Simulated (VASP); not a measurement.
# IrC (P4/nmm) in VASP: relaxation of cell and atoms with PBE

Aim: the relaxation of cell and atoms of IrC with PBE.

Program: VASP 6.6.1. These are calculated values, not measurements. Logs are shortened: lines on timing, memory, paths and dates and some standing lists are left out, and cuts for length are marked.

**1. The cell of the first run**

It takes space group P4/nmm (No. 129, tetragonal). Conventional cell: a = 3.270 Å, b = 3.270 Å, c = 4.400 Å, α = 90.00°, β = 90.00°, γ = 90.00°. Within 2.7 Å of Ir (site symmetry 4mm) lie 4 C at 2.03 Å. Within 2.7 Å of C (site symmetry -4m2) lie 4 Ir at 2.03 Å and 4 C at 2.31 Å.

**2. Relaxation of cell and atoms, PBE**

INCAR reads:

```
SYSTEM = IrC
PREC = Accurate
ENCUT = 600
EDIFF = 1E-6
ISMEAR = 0
SIGMA = 0.1
LREAL = .FALSE.
LASPH = .TRUE.
NELM = 80
ALGO = Normal
ISIF = 3
LWAVE = .FALSE.
LCHARG = .FALSE.
GGA = PE
IBRION = 2
NSW = 100
EDIFFG = -0.01
```

KPOINTS reads:

```
regular mesh
0
G
  14 14 10
  0 0 0
```

POSCAR reads:

```
IrC
1.0
    3.2698420694      0.0000000000      0.0000000000
    0.0000000000      3.2698420694      0.0000000000
    0.0000000000      0.0000000000      4.4004381735
Ir C
2 2
Direct
    0.0000000000      0.5000000000      0.2717256681
    0.5000000000      0.0000000000      0.7282743319
    0.0000000000      0.0000000000      0.0000000000
    0.5000000000      0.5000000000      0.0000000000
```

Potentials or basis: VASP PAW PBE potentials, release 64 (Ir, C).

Run with:

```
$ cat potpaw_PBE.64/Ir/POTCAR potpaw_PBE.64/C/POTCAR > POTCAR
$ mpirun -np 1 vasp_std > vasp.out
```

OUTCAR:

```text
SYSTEM = IrC
   PREC = Accurate
   ENCUT = 600
   EDIFF = 1E-6
   ISMEAR = 0
   LREAL = .FALSE.
   LASPH = .TRUE.
   NELM = 80
   ISIF = 3
   GGA = PE
   IBRION = 2
   NSW = 100
   EDIFFG = -0.01

 ion  position               nearest neighbor table
   1  0.000  0.500  0.272-   3 2.03   4 2.03   3 2.03   4 2.03   2 3.06   2 3.06   2 3.06   2 3.06
                             2 3.33   2 3.33   2 3.33   2 3.33
   2  0.500  0.000  0.728-   3 2.03   4 2.03   4 2.03   3 2.03   1 3.06   1 3.06   1 3.06   1 3.06
                             1 3.33   1 3.33   1 3.33   1 3.33
   3  0.000  0.000  0.000-   1 2.03   2 2.03   1 2.03   2 2.03
   4  0.500  0.500  0.000-   1 2.03   2 2.03   2 2.03   1 2.03

  LATTYP: Found a simple tetragonal cell.
 ALAT       =     3.2698420694
 C/A-ratio  =     1.3457647434

  Lattice vectors:

 A1 = (   3.2698420694,   0.0000000000,   0.0000000000)
 A2 = (   0.0000000000,   3.2698420694,   0.0000000000)
 A3 = (   0.0000000000,   0.0000000000,   4.4004381735)

Analysis of symmetry for initial positions (statically):
=====================================================================
 Subroutine PRICEL returns:
 Original cell was already a primitive cell.

 Routine SETGRP: Setting up the symmetry group for a
 simple tetragonal supercell.

 Subroutine GETGRP returns: Found 16 space group operations
 (whereof  8 operations were pure point group operations)
 out of a pool of 16 trial point group operations.

The static configuration has the point symmetry D_2d.
 The point group associated with its full space group is D_4h.

Analysis of symmetry for dynamics (positions and initial velocities):
=====================================================================
 Subroutine PRICEL returns:
 Original cell was already a primitive cell.

 Routine SETGRP: Setting up the symmetry group for a
 simple tetragonal supercell.

 Subroutine GETGRP returns: Found 16 space group operations
 (whereof  8 operations were pure point group operations)
 out of a pool of 16 trial point group operations.

The dynamic configuration has the point symmetry D_2d.
 The point group associated with its full space group is D_4h.

 Subroutine INISYM returns: Found 16 space group operations
 (whereof  8 operations are pure point group operations),
 and found     1 'primitive' translations

[... 122 lines left out ...]
   LORBIT       =      0    0 simple, 1 ext, 2 COOP (PROOUT), +10 PAW based schemes
   GGA     = PE    functional components
   LHFCALC =     F    Hartree Fock is set to
   AEXX    =    0.0000 exact exchange contribution
   IVDW    =     0    specifies the selected vdW correction
   LEPSILON=     F    determine dielectric tensor
   LRPA    =     F    only Hartree local field effects (RPA)
 conjugate gradient relaxation of ions
 non-spin polarized calculation
 Gauss-broadening in eV      SIGMA  =   0.10
  energy-cutoff  :      600.00
  volume of cell :       47.05
 maximum number of plane-waves:      1594
 NGX is ok and might be reduce to    28

--------------------------------------- Ionic step        1  -------------------------------------------

 number of electron      25.9999999 magnetization

 Free energy of the ion-electron system (eV)
  ---------------------------------------------------
  ext. energy  EPLUGINS =         0.00000000
  ---------------------------------------------------
  free energy    TOTEN  =       -32.17033792 eV

  energy without entropy =      -32.16080389  energy(sigma->0) =      -32.16557091

------------------------ aborting loop because EDIFF is reached ----------------------------------------

  FORCE on cell =-STRESS in cart. coord.  units (eV):
  Direction    XX          YY          ZZ          XY          YZ          ZX
  --------------------------------------------------------------------------------------
  -------------------------------------------------------------------------------------
  Total        1.1158808      1.1158808     -0.1634793      0.0000000      0.0000000      0.0000000
  in kB       37.9995897     37.9995897     -5.5670355      0.0000000      0.0000000      0.0000000
  external PRESSURE =      23.4773813 kB  Pullay stress =       0.0000000 kB
[... 95 lines left out ...]
  FREE ENERGIE OF THE ION-ELECTRON SYSTEM (eV)
  ---------------------------------------------------
  free  energy   TOTEN  =       -32.1773865521 eV

  energy  without entropy=      -32.1675513475  energy(sigma->0) =      -32.17246895

[... ionic steps 4 to 7 ...]

--------------------------------------- Ionic step        8  -------------------------------------------

 number of electron      25.9999999 magnetization

------------------------ aborting loop because EDIFF is reached ----------------------------------------
[... 71 lines left out ...]
--------------------------------------- Ionic step       10  -------------------------------------------

 number of electron      25.9999998 magnetization

 Free energy of the ion-electron system (eV)
  ---------------------------------------------------
  ext. energy  EPLUGINS =         0.00000000
  ---------------------------------------------------
  free energy    TOTEN  =       -32.19311155 eV

  energy without entropy =      -32.18474786  energy(sigma->0) =      -32.18892970

 E-fermi :   7.7872     XC(G=0): -12.6911

 val. band max:        7.7869059206   @ k =   0.3571   0.0714   0.1000
 cond. band min:       7.7878033984   @ k =   0.2857   0.2143   0.5000
 fundamental gap:      0.0008974778
 Fermi energy:         7.7872106512

 k-point     1 :       0.0000    0.0000    0.0000
  band No.  band energies     occupation
      1      -7.1688      2.00000
      2      -2.2664      2.00000
      3       0.2678      2.00000
      4       0.5848      2.00000
      5       0.5848      2.00000
      6       1.8591      2.00000
[... 457 lines left out ...]
      4       1.4061      2.00000
      5       1.9654      2.00000
      6       2.4605      2.00000
[... 9 lines left out ...]
     16      11.4449      0.00000
     17      11.6207      0.00000

 [... further k-points ...]

------------------------ aborting loop because EDIFF is reached ----------------------------------------

  FORCE on cell =-STRESS in cart. coord.  units (eV):
  Direction    XX          YY          ZZ          XY          YZ          ZX
  --------------------------------------------------------------------------------------
  -------------------------------------------------------------------------------------
  Total        0.0054856      0.0054856     -0.0021529      0.0000000      0.0000000     -0.0000000
  in kB        0.1864510      0.1864510     -0.0731744      0.0000000      0.0000000     -0.0000000
  external PRESSURE =       0.0999092 kB  Pullay stress =       0.0000000 kB
[... 19 lines left out ...]
  FREE ENERGIE OF THE ION-ELECTRON SYSTEM (eV)
  ---------------------------------------------------
  free  energy   TOTEN  =       -32.1931115495 eV

  energy  without entropy=      -32.1847478581  energy(sigma->0) =      -32.18892970

 reached required accuracy - stopping structural energy minimisation
```

OSZICAR:

```text
N       E                     dE             d eps       ncg     rms          rms(c)
DAV:   1     0.241934877161E+03    0.24193E+03   -0.13599E+04  7344   0.169E+03
[... 80 lines left out ...]
DAV:   1    -0.321945080825E+02   -0.18596E-02   -0.44164E-02  7454   0.269E+00    0.369E-01
DAV:   2    -0.321933104625E+02    0.11976E-02   -0.60553E-03  9473   0.917E-01    0.906E-02
DAV:   3    -0.321931426167E+02    0.16785E-03   -0.71842E-04 10777   0.219E-01    0.827E-02
DAV:   4    -0.321931156092E+02    0.27007E-04   -0.15891E-04  9859   0.119E-01    0.269E-02
DAV:   5    -0.321931127505E+02    0.28587E-05   -0.19611E-05  8833   0.301E-02    0.777E-03
DAV:   6    -0.321931115400E+02    0.12105E-05   -0.33368E-06  8071   0.175E-02    0.162E-03
DAV:   7    -0.321931115495E+02   -0.94487E-08   -0.32143E-07  3959   0.596E-03
  10 F= -.32193112E+02 E0= -.32188930E+02  d E =-.449507E-04
```

It took 9.6 min on 1 thread of AMD EPYC 9R45 (Zen 5), shared host; peak memory 0.31 GiB.

What came out:

| Property | Result |
| --- | --- |
| Free energy | -32.1931 eV |
| Relaxed volume | 11.78 Å³/atom |
| Relaxed cell | a = 3.324 Å, b = 3.324 Å, c = 4.266 Å, α = 90.00°, β = 90.00°, γ = 90.00° |
| Space group after relaxing (to 0.1 Å) | P4/nmm (No. 129) |
| Energy gained by relaxing | 5.7 meV/atom |
| Ionic steps | 10 |
| Pressure after relaxing | 0.0 GPa |
| Band gap on the k mesh | zero (bands 13 and 14 overlap by 4.21 eV) |

Forces in eV/Å, atoms in the order of the input:
```
Ir   0.000  0.000 -0.002
Ir   0.000  0.000  0.002
C    0.000  0.000  0.000
C    0.000  0.000  0.000
```

Step by step:
| step | energy change (eV) | largest force (eV/Å) | pressure (GPa) | volume (Å³) |
| --- | --- | --- | --- | --- |
| 1 | 0.0000 | 0.1666 | 2.35 | 47.05 |
| 2 | 0.0047 | 0.5375 | -5.72 | 48.23 |
| 3 | -0.0070 | 0.1494 | -1.27 | 47.56 |
| 4 | -0.0179 | 0.0550 | -0.73 | 47.55 |
| 5 | -0.0197 | 0.1723 | -0.39 | 47.53 |
| 6 | -0.0222 | 0.0597 | -0.33 | 47.34 |
| 7 | -0.0227 | 0.0353 | -0.28 | 47.17 |
| 8 | -0.0227 | 0.0276 | -0.28 | 47.18 |
| 9 | -0.0223 | 0.0792 | 0.96 | 46.99 |
| 10 | -0.0228 | 0.0023 | 0.01 | 47.14 |

Final structure:
```
Ir C
1.0
     3.32429    0.00000    0.00000
     0.00000    3.32429    0.00000
     0.00000    0.00000    4.26555
Ir C
2 2
Direct
  0.00000 0.50000 0.27471
  0.50000 0.00000 0.72529
  0.00000 0.00000 0.00000
  0.50000 0.50000 0.00000
```

Levels at points of the mesh, in eV from the Fermi level:
| k point | band 9 | band 10 | band 11 | band 12 | band 13 | band 14 | band 15 | band 16 | band 17 |
| --- | --- | --- | --- | --- | --- | --- | --- | --- | --- |
| (0.00, 0.00, 0.00) | -2.45 | -2.45 | -1.23 | -0.90 | -0.13 | 1.05 | 1.05 | 1.22 | 4.69 |
| (0.50, 0.00, 0.00) | -2.81 | -2.81 | -2.10 | -2.10 | -0.07 | -0.07 | 3.83 | 3.83 | 4.72 |
| (0.50, 0.50, 0.00) | -2.60 | -2.60 | -1.18 | -1.18 | -1.00 | -1.00 | 1.81 | 1.81 | 5.57 |
| (0.00, 0.00, 0.50) | -3.40 | -2.13 | -1.92 | -1.63 | 2.79 | 3.72 | 4.38 | 4.38 | 4.38 |
| (0.50, 0.00, 0.50) | -2.12 | -2.12 | -1.57 | -1.57 | -1.26 | -1.26 | 2.92 | 2.92 | 3.59 |
| (0.50, 0.50, 0.50) | -2.58 | -2.58 | -2.57 | -2.57 | -0.73 | -0.73 | 2.09 | 2.09 | 5.84 |

Caveat: spin-orbit coupling is left out, which moves the levels of the heavy elements.
